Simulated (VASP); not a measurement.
# SnO in VASP: a series of runs

Runs on SnO. Level: PBE+D3(BJ). Tasks: single point.

Everything below comes from runs of VASP 6.6.1. Logs are shortened: lines on timing, memory, paths and dates and some standing lists are left out, and cuts for length are marked.

## Step 1: The cell of the first run

The cell holds a slab with vacuum, 8 atoms: a = 3.940 Å, b = 3.376 Å, c = 22.827 Å, α = 90.00°, β = 90.00°, γ = 90.00°.

## Step 2: Single point, PBE+D3(BJ) (layers slid over each other)

The input, INCAR:

```
SYSTEM = SnO
PREC = Accurate
ENCUT = 520
EDIFF = 1E-6
ISMEAR = 0
SIGMA = 0.05
LREAL = .FALSE.
LASPH = .TRUE.
NELM = 120
ALGO = Normal
ISIF = 2
LWAVE = .FALSE.
LCHARG = .FALSE.
LDIPOL = .TRUE.
IDIPOL = 3
DIPOL = 0.5 0.5 0.397
GGA = PE
IVDW = 12
NBANDS = 50
GGA_COMPAT = .FALSE.
NELMDL = -8
```

The input, KPOINTS:

```
Automatic mesh
0
G
  7 8 1
  0 0 0
```

The input, POSCAR:

```
SnO
1.0
    3.9397257363      0.0000000000      0.0000000000
    0.0000000000      3.3762903393      0.0000000000
    0.0000000000      0.0000000000     22.8268120960
Sn O
4 4
Direct
    0.1289479772      0.2500000000      0.3138154385
    0.6289479772      0.7500000000      0.1971365945
    0.0039479772      0.0000000000      0.5969651846
    0.5039479772      0.5000000000      0.4802863405
    0.4310520228      0.7500000000      0.2846288094
   -0.0689479772      0.2500000000      0.2263232236
    0.3060520228      0.5000000000      0.5677785554
   -0.1939479772      0.0000000000      0.5094729697
```

Potentials or basis: VASP PAW PBE potentials, release 64 (Sn_d, O).

Started as:

```bash
$ cat potpaw_PBE.64/Sn_d/POTCAR potpaw_PBE.64/O/POTCAR > POTCAR
$ mpirun -np 1 vasp_std > vasp.out
```

OUTCAR:

```text
SYSTEM = SnO
   PREC = Accurate
   ENCUT = 520
   EDIFF = 1E-6
   ISMEAR = 0
   LREAL = .FALSE.
   LASPH = .TRUE.
   NELM = 120
   ISIF = 2
   GGA = PE
   IVDW = 12
   NELMDL = -8
 IVDW          = 12

 ion  position               nearest neighbor table
   1  0.129  0.250  0.314-   6 2.14   5 2.17   5 2.17   2 3.72   2 3.72   2 3.72   2 3.72
   2  0.629  0.750  0.197-   5 2.14   6 2.17   6 2.17   1 3.72   1 3.72   1 3.72   1 3.72
   3  0.004  0.000  0.597-   8 2.14   7 2.17   7 2.17   4 3.72   4 3.72   4 3.72   4 3.72
   4  0.504  0.500  0.480-   7 2.14   8 2.17   8 2.17   3 3.72   3 3.72   3 3.72   3 3.72
   5  0.431  0.750  0.285-   2 2.14   1 2.17   1 2.17
   6  0.931  0.250  0.226-   1 2.14   2 2.17   2 2.17
   7  0.306  0.500  0.568-   4 2.14   3 2.17   3 2.17
   8  0.806  0.000  0.509-   3 2.14   4 2.17   4 2.17

  LATTYP: Found a simple orthorhombic cell.
 ALAT       =     3.3762903393
 B/A-ratio  =     1.1668800193
 C/A-ratio  =     6.7609150286

  Lattice vectors:

 A1 = (   0.0000000000,  -3.3762903393,   0.0000000000)
 A2 = (   3.9397257363,   0.0000000000,   0.0000000000)
 A3 = (   0.0000000000,   0.0000000000,  22.8268120960)

Analysis of symmetry for initial positions (statically):
=====================================================================
 Subroutine PRICEL returns:
 Original cell was already a primitive cell.

 Routine SETGRP: Setting up the symmetry group for a
 simple orthorhombic supercell.

 Subroutine GETGRP returns: Found  1 space group operations
 (whereof  1 operations were pure point group operations)
 out of a pool of  8 trial point group operations.

The static configuration has the point symmetry C_1 .

Analysis of symmetry for dynamics (positions and initial velocities):
=====================================================================
 Subroutine PRICEL returns:
 Original cell was already a primitive cell.

 Routine SETGRP: Setting up the symmetry group for a
 simple orthorhombic supercell.

 Subroutine GETGRP returns: Found  1 space group operations
 (whereof  1 operations were pure point group operations)
 out of a pool of  8 trial point group operations.

The dynamic configuration has the point symmetry C_1 .

 Subroutine INISYM returns: Found  1 space group operations
 (whereof  1 operations are pure point group operations),
 and found     1 'primitive' translations

----------------------------------------------------------------------------------------

                                     Primitive cell

  volume of cell :     303.6344

  direct lattice vectors                    reciprocal lattice vectors
     3.939725736  0.000000000  0.000000000     0.253824775  0.000000000  0.000000000
     0.000000000  3.376290339  0.000000000     0.000000000  0.296183059  0.000000000
     0.000000000  0.000000000 22.826812096     0.000000000  0.000000000  0.043808132

  length of vectors
     3.939725736  3.376290339 22.826812096     0.253824775  0.296183059  0.043808132

  position of ions in fractional coordinates (direct lattice)
     0.128947977  0.250000000  0.313815439
     0.628947977  0.750000000  0.197136595
     0.003947977  0.000000000  0.596965185
     0.503947977  0.500000000  0.480286341
     0.431052023  0.750000000  0.284628809
     0.931052023  0.250000000  0.226323224
     0.306052023  0.500000000  0.567778555
     0.806052023  0.000000000  0.509472970

  ion indices of the primitive-cell ions
   primitive index   ion index
                 1           1
                 2           2
                 3           3
                 4           4
                 5           5
                 6           6
                 7           7
                 8           8

----------------------------------------------------------------------------------------

 KPOINTS: Automatic mesh

Automatic generation of k-mesh.
 Grid dimensions read from file:
 generate k-points for:    7    8    1

 Generating k-lattice:

  Cartesian coordinates                     Fractional coordinates (reciprocal lattice)
     0.036260682  0.000000000  0.000000000     0.142857143  0.000000000  0.000000000
     0.000000000  0.037022882  0.000000000     0.000000000  0.125000000  0.000000000
     0.000000000  0.000000000  0.043808132     0.000000000  0.000000000  1.000000000

  Length of vectors
     0.036260682  0.037022882  0.043808132

  Shift w.r.t. Gamma in fractional coordinates (k-lattice)
     0.000000000  0.000000000  0.000000000

 Subroutine IBZKPT returns following result:
 ===========================================

 Found     29 irreducible k-points:

 Following reciprocal coordinates:
            Coordinates               Weight
  0.000000  0.000000  0.000000      1.000000
  0.142857  0.000000  0.000000      2.000000
  0.285714  0.000000  0.000000      2.000000
  0.428571  0.000000  0.000000      2.000000
  0.000000  0.125000  0.000000      2.000000
  0.142857  0.125000  0.000000      2.000000
[... 16 lines left out ...]
 -0.285714  0.375000  0.000000      2.000000
  0.428571  0.375000  0.000000      2.000000
 [... further k-points ...]
   k-points           NKPTS =     29   k-points in BZ     NKDIM =     29   number of bands    NBANDS=     50
   number of dos      NEDOS =    301   number of ions     NIONS =      8
   total plane-waves  NPLWV = 151200
   dimension x,y,z NGX =    30 NGY =   28 NGZ =  180
   dimension x,y,z NGXF=    60 NGYF=   56 NGZF=  360
   ions per type =               4   4
   NGX,Y,Z   is equivalent  to a cutoff of  12.66, 13.79, 13.11 a.u.
   NGXF,Y,Z  is equivalent  to a cutoff of  25.32, 27.57, 26.22 a.u.
 SYSTEM =  SnO
   PREC   = accura    normal or accurate (medium, high low for compatibility)
   ISTART =      0    job   : 0-new  1-cont  2-samecut
   ICHARG =      2    charge: 1-file 2-atom 10-const
   ISPIN  =      1    spin polarized calculation?
   LNONCOLLINEAR =      F non collinear calculations
   LSORBIT =      F    spin-orbit coupling
   LASPH  =      T    aspherical Exc in radial PAW
   ENCUT  =  520.0 eV  38.22 Ry    6.18 a.u.   7.33  6.28 42.44*2*pi/ulx,y,z
   NELM   =    120;   NELMIN=  2; NELMDL= -8     # of ELM steps
   EDIFF  = 0.1E-05   stopping-criterion for ELM
   LREAL  =      F    real-space projection
   EDIFFG = 0.1E-04   stopping-criterion for IOM
   NSW    =      0    number of steps for IOM
   IBRION =     -1    ionic relax: 0-MD 1-quasi-New 2-CG
   NFREE  =      0    steps in history (QN), initial steepest desc. (CG)
   ISIF   =      2    stress and relaxation
   ISYM   =      2    0-nonsym 1-usesym 2-fastsym
   POTIM  = 0.5000    time-step for ionic-motion
   TEBEG  =    0.0;   TEEND  =   0.0 temperature during run
   PSTRESS=    0.0 pullay stress
   NELECT =      80.0000    total number of electrons
   NUPDOWN=      -1.0000    fix difference up-down
   EMIN   =  10.00;   EMAX   =-10.00  energy-range for DOS
   EFERMI =   0.00;   METHOD = LEGACY
   ISMEAR =     0;   SIGMA  =   0.05  broadening in eV -4-tet -1-fermi 0-gaus
   EFERMI_NEDOS =   21; number of points for ismear=-14 and -15
   IALGO  =     38    algorithm
   IMIX   =      4    mixing-type and parameters
     AMIX     =   0.40;   BMIX     =  1.00
     AMIX_MAG =   1.60;   BMIX_MAG =  1.00
  volume/ion in A,a.u.               =      37.95       256.13
  Fermi-wavevector in a.u.,A,eV,Ry     =   1.049513  1.983292 14.986511  1.101477
  Thomas-Fermi vector in A             =   2.184479
   LORBIT       =      0    0 simple, 1 ext, 2 COOP (PROOUT), +10 PAW based schemes
   GGA     = PE    functional components
   LHFCALC =     F    Hartree Fock is set to
   AEXX    =    0.0000 exact exchange contribution
   IVDW    =    12    specifies the selected vdW correction
   LEPSILON=     F    determine dielectric tensor
   LRPA    =     F    only Hartree local field effects (RPA)
 non-spin polarized calculation
 Gauss-broadening in eV      SIGMA  =   0.05
  energy-cutoff  :      520.00
  volume of cell :      303.63
 maximum number of plane-waves:      8229
 NGX is ok and might be reduce to    30
   NGX = 15   NGY = 13   NGZ = 85

 number of electron      80.0000010 magnetization

 dipolmoment           0.000000      0.000000     -0.006007 electrons x Angstroem

 Free energy of the ion-electron system (eV)
  ---------------------------------------------------
  ext. energy  EPLUGINS =         0.00000000
  ---------------------------------------------------
  free energy    TOTEN  =       -44.78418190 eV

  energy without entropy =      -44.78418190  energy(sigma->0) =      -44.78418190

 E-fermi :   0.1151     XC(G=0):  -5.5509

 val. band max:       -0.1326313059   @ k =   0.2857   0.3750   0.0000
 cond. band min:       2.0662996117   @ k =   0.0000   0.5000   0.0000
 fundamental gap:      2.1989309175
 Fermi energy:         0.1151303768

 k-point     1 :       0.0000    0.0000    0.0000
  band No.  band energies     occupation
      1     -20.8742      2.00000
      2     -20.7929      2.00000
      3     -20.5663      2.00000
      4     -20.5021      2.00000
      5     -20.4842      2.00000
      6     -20.4636      2.00000
[... 42 lines left out ...]
     49       5.9263      0.00000
     50       6.3060      0.00000

 k-point     2 :       0.1429    0.0000    0.0000
  band No.  band energies     occupation
      1     -20.8636      2.00000
      2     -20.7822      2.00000
      3     -20.5821      2.00000
      4     -20.5002      2.00000
      5     -20.4956      2.00000
      6     -20.4648      2.00000
[... 42 lines left out ...]
     49       6.1203      0.00000
     50       6.4180      0.00000

 k-point     3 :       0.2857    0.0000    0.0000
  band No.  band energies     occupation
      1     -20.8316      2.00000
      2     -20.7502      2.00000
      3     -20.6343      2.00000
      4     -20.5527      2.00000
      5     -20.4807      2.00000
      6     -20.4670      2.00000
[... 42 lines left out ...]
     49       6.3924      0.00000
     50       6.5917      0.00000

 k-point     4 :       0.4286    0.0000    0.0000
  band No.  band energies     occupation
      1     -20.7787      2.00000
      2     -20.7085      2.00000
      3     -20.6973      2.00000
      4     -20.6270      2.00000
      5     -20.4678      2.00000
      6     -20.4666      2.00000
[... 999 lines left out ...]
 k-point    23 :      -0.2857    0.3750    0.0000
  band No.  band energies     occupation
      1     -20.8644      2.00000
      2     -20.8040      2.00000
      3     -20.7819      2.00000
      4     -20.7220      2.00000
      5     -20.4649      2.00000
      6     -20.4594      2.00000
[... 42 lines left out ...]
     49       6.0705      0.00000
     50       6.2910      0.00000

 k-point    24 :       0.4286    0.3750    0.0000
  band No.  band energies     occupation
      1     -20.8582      2.00000
      2     -20.8373      2.00000
      3     -20.7766      2.00000
      4     -20.7544      2.00000
      5     -20.4705      2.00000
      6     -20.4683      2.00000
[... 42 lines left out ...]
     49       6.3554      0.00000
     50       6.5807      0.00000

 [... further k-points ...]

------------------------ aborting loop because EDIFF is reached ----------------------------------------

 vacuum level on the upper side and lower side of the slab       (xc-potential included)        -0.183        -0.092

 Edisp (eV)   -1.35561

 E8    (eV) :    -0.6027

  FORCE on cell =-STRESS in cart. coord.  units (eV):
  Direction    XX          YY          ZZ          XY          YZ          ZX
  --------------------------------------------------------------------------------------
  -------------------------------------------------------------------------------------
  Total       0.02347    -0.00510    -0.10400     0.03404     0.09681     0.15958
  in kB       0.12384    -0.02693    -0.54876     0.17960     0.51082     0.84207
  external pressure =       -0.15 kB  Pullay stress =        0.00 kB

 VOLUME and BASIS-vectors are now :
 -----------------------------------------------------------------------------
  energy-cutoff  :      520.00
  volume of cell :      303.63
      direct lattice vectors                 reciprocal lattice vectors
     3.939725736  0.000000000  0.000000000     0.253824775  0.000000000  0.000000000
     0.000000000  3.376290339  0.000000000     0.000000000  0.296183059  0.000000000
     0.000000000  0.000000000 22.826812096     0.000000000  0.000000000  0.043808132

 POSITION                                       TOTAL-FORCE (eV/Angst)
 -----------------------------------------------------------------------------------
      0.50802      0.84407      7.16341        -0.054454     -0.019319      0.164957
      2.47788      2.53222      4.50000        -0.023889     -0.002941     -0.072139
      0.01555      0.00000     13.62681        -0.028633      0.003291      0.066592
      1.98542      1.68815     10.96341         0.011193      0.016458     -0.156633
      1.69823      2.53222      6.49717         0.018282     -0.008068      0.039352
      3.66809      0.84407      5.16624         0.018040      0.006109     -0.034263
      1.20576      1.68815     12.96057         0.019113     -0.006003      0.013011
      3.17562      0.00000     11.62964         0.040348      0.010473     -0.020877
 -----------------------------------------------------------------------------------
    total drift:                                0.000079     -0.000011     -0.000227

  FREE ENERGIE OF THE ION-ELECTRON SYSTEM (eV)
  ---------------------------------------------------
  free  energy   TOTEN  =       -46.1397949131 eV

  energy  without entropy=      -46.1397949131  energy(sigma->0) =      -46.13979491

 vacuum level on the upper side and lower side of the slab         4.946         5.041
```

It took 27 min on 1 thread of Intel Xeon 8259CL, shared host; peak memory 0.58 GiB.

What came out:

* Free energy: -46.1398 eV
* Largest force: 0.175 eV/Å
* Band gap on the k mesh: 2.20 eV (least direct gap 2.27 eV)
* Dispersion energy per atom: -0.169 eV

Forces in eV/Å, atoms in the order of the input:
```
Sn  -0.054 -0.019  0.165
Sn  -0.024 -0.003 -0.072
Sn  -0.029  0.003  0.067
Sn   0.011  0.016 -0.157
O    0.018 -0.008  0.039
O    0.018  0.006 -0.034
O    0.019 -0.006  0.013
O    0.040  0.010 -0.021
```

Caveat: the cell differs from its parent crystal (layers slid over each other); spin-orbit coupling is left out, which moves the levels of the heavy elements.

## Step 3: Single point, PBE+D3(BJ) (layers slid over each other)

The input, INCAR:

```
SYSTEM = SnO
PREC = Accurate ; ENCUT = 520
EDIFF = 1E-6 ; ISMEAR = 0
SIGMA = 0.05 ; LREAL = .FALSE.
LASPH = .TRUE. ; NELM = 120
ALGO = Normal ; ISIF = 2
LWAVE = .FALSE. ; LCHARG = .TRUE.
LDIPOL = .TRUE. ; IDIPOL = 3
DIPOL = 0.5 0.5 0.397 ; GGA = PE
IVDW = 12 ; LELF = .TRUE.
LVHAR = .TRUE. ; LVACPOTAV = .TRUE.
NBANDS = 50 ; GGA_COMPAT = .FALSE.
NELMDL = -8
```

KPOINTS is that of step 2.

The input, POSCAR:

```
SnO
1.0
    3.9397257363      0.0000000000      0.0000000000
    0.0000000000      3.3762903393      0.0000000000
    0.0000000000      0.0000000000     22.8268120960
Sn O
4 4
Direct
    0.1289479772      0.2500000000      0.3138154385
    0.6289479772      0.7500000000      0.1971365945
   -0.2460520228     -0.1250000000      0.5969651846
    0.2539479772      0.3750000000      0.4802863405
    0.4310520228      0.7500000000      0.2846288094
   -0.0689479772      0.2500000000      0.2263232236
    0.0560520228      0.3750000000      0.5677785554
   -0.4439479772     -0.1250000000      0.5094729697
```

Potentials or basis: VASP PAW PBE potentials, release 64 (Sn_d, O).

Started as:

```bash
$ cat potpaw_PBE.64/Sn_d/POTCAR potpaw_PBE.64/O/POTCAR > POTCAR
$ mpirun -np 1 vasp_std > vasp.out
```

Run time: 25 min. Hardware: 1 thread of Intel Xeon 8259CL, shared host; peak memory 0.58 GiB.

Results (log left out):

- Free energy: -46.0564 eV
- Largest force: 0.109 eV/Å
- Band gap on the k mesh: 1.86 eV (least direct gap 1.89 eV)
- Dispersion energy per atom: -0.169 eV

Forces on the atoms (eV/Å):
```
Sn  -0.096 -0.035 -0.037
Sn  -0.013 -0.003 -0.085
Sn  -0.021  0.004  0.078
Sn   0.003  0.032  0.044
O    0.039 -0.021  0.077
O    0.006  0.006 -0.071
O    0.009 -0.006  0.042
O    0.074  0.023 -0.048
```

Levels at points of the mesh, in eV from the valence-band top:
| k point | band 37 | band 38 | band 39 | band 40 | band 41 | band 42 | band 43 | band 44 |
| --- | --- | --- | --- | --- | --- | --- | --- | --- |
| (0.00, 0.00, 0.00) | -1.74 | -1.60 | -0.85 | -0.19 | 3.09 | 3.27 | 3.40 | 4.30 |
| (0.00, 0.50, 0.00) | -1.29 | -0.64 | -0.53 | -0.03 | 1.86 | 2.28 | 2.40 | 2.74 |

Caveat: the cell differs from its parent crystal (layers slid over each other); spin-orbit coupling is left out, which moves the levels of the heavy elements.
